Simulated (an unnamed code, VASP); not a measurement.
# One calculation of C, two programs

Contents of INCAR:

```
SYSTEM = C
PREC = Accurate
ENCUT = 520
EDIFF = 1E-6
ISMEAR = 0
SIGMA = 0.1
LREAL = .FALSE.
LASPH = .TRUE.
NELM = 120
ALGO = Normal
ISIF = 2
LWAVE = .FALSE.
LCHARG = .FALSE.
LDIPOL = .TRUE.
IDIPOL = 3
DIPOL = 0.5 0.5 0.500
GGA = PE
IVDW = 12
NBANDS = 26
GGA_COMPAT = .FALSE.
NELMDL = -8
```

File KPOINTS:

```
Automatic mesh
0
G
  18 18 1
  0 0 0
```

POSCAR

```
C
1.0
    2.4651426117      0.0000000000      0.0000000000
   -1.2325713058      2.1348761257      0.0000000000
    0.0000000000      0.0000000000     46.2325182959
C
8
Direct
    0.0000000000      0.0000000000      0.3902341891
    0.6666666667      0.3333333333      0.3902255892
    0.0000000000      0.0000000000      0.4634532236
    0.3333333333      0.6666666667      0.4634553282
    0.0000000000      0.0000000000      0.5365467764
    0.6666666667      0.3333333333      0.5365446718
    0.0000000000      0.0000000000      0.6097658109
    0.3333333333      0.6666666667      0.6097744108
```

Input for the unnamed code:

```yaml
crystal:
  lattice:
    - [2.4651426117, 0.0, 0.0]
    - [-1.2325713058, 2.1348761257, 0.0]
    - [0.0, 0.0, 46.2325182959]
  atoms:
    - { symbol: C, position: [0.0, 0.0, 0.3902341891] }
    - { symbol: C, position: [0.6666666667, 0.3333333333, 0.3902255892] }
    - { symbol: C, position: [0.0, 0.0, 0.4634532236] }
    - { symbol: C, position: [0.3333333333, 0.6666666667, 0.4634553282] }
    - { symbol: C, position: [0.0, 0.0, 0.5365467764] }
    - { symbol: C, position: [0.6666666667, 0.3333333333, 0.5365446718] }
    - { symbol: C, position: [0.0, 0.0, 0.6097658109] }
    - { symbol: C, position: [0.3333333333, 0.6666666667, 0.6097744108] }
  periodic: [true, true, false]
basis:
  ecutwfc: 420
kpoints:
  mp_grid: { grid: [18, 18, 1] }
  band_path:
    path:
      - [0.0, 0.0, 0.0]
      - [0.05, 0.0, 0.0]
      - [0.1, 0.0, 0.0]
      - [0.15, 0.0, 0.0]
      - [0.2, 0.0, 0.0]
      - [0.25, 0.0, 0.0]
      - [0.3, 0.0, 0.0]
      - [0.35, 0.0, 0.0]
      - [0.4, 0.0, 0.0]
      - [0.45, 0.0, 0.0]
      - [0.5, 0.0, 0.0]
      - [0.4833333333, 0.0333333333, 0.0]
      - [0.4666666667, 0.0666666667, 0.0]
      - [0.45, 0.1, 0.0]
      - [0.4333333333, 0.1333333333, 0.0]
      - [0.4166666667, 0.1666666667, 0.0]
      - [0.4, 0.2, 0.0]
      - [0.3833333333, 0.2333333333, 0.0]
      - [0.3666666667, 0.2666666667, 0.0]
      - [0.35, 0.3, 0.0]
      - [0.3333333333, 0.3333333333, 0.0]
      - [0.3, 0.3, 0.0]
      - [0.2666666667, 0.2666666667, 0.0]
      - [0.2333333333, 0.2333333333, 0.0]
      - [0.2, 0.2, 0.0]
      - [0.1666666667, 0.1666666667, 0.0]
      - [0.1333333333, 0.1333333333, 0.0]
      - [0.1, 0.1, 0.0]
      - [0.0666666667, 0.0666666667, 0.0]
      - [0.0333333333, 0.0333333333, 0.0]
    npoints: 1
hamiltonian:
  xc: pbe
  dispersion: d3bj
scf:
  occupations: { method: gaussian, width: 0.1 }
  n_extra_bands: 6
output:
  forces: true
  stress: true
  eigenvalues: true
```

Alike in both runs: task single point; functional PBE; dispersion D3(BJ); k mesh 18 × 18 × 1; occupations gaussian, width 0.1 eV; no spin polarisation.

```csv
,VASP,unnamed code
version,VASP 6.6.1,unnamed code
potentials or method,"VASP PAW PBE potentials, release 64 (C)","scalar-relativistic, plane waves, PAW"
plane-wave cutoff (eV),520,420
valence electrons in the cell,32,32
```

|  | VASP | unnamed code | unnamed code less VASP |
| --- | --- | --- | --- |
| gap on the k mesh at the Fermi level (eV) | 0.02 | 0.02 | 0.000 |
| least direct gap on the mesh (eV) | 0.02 | 0.02 | 0.000 |

Cost of the runs:

|  | unnamed code | VASP |
| --- | --- | --- |
| wall time | 35 s | not given |
| run on | 1 thread | 1 core |
| processor | AMD EPYC 7R43 (Zen 3) | virtual AMD Turin |
| launch command | `dft run input.yaml --threads 1 --pin off --max-ram 2560MiB --backend cpu --events-out ev --progress --plain --runs-dir out` | `mpirun -np 1 vasp_std > vasp.out` |

Each time is that of a single run on a host shared with other jobs, which can slow it. A run may also have computed things that aren't shown. The unnamed code was a development build.
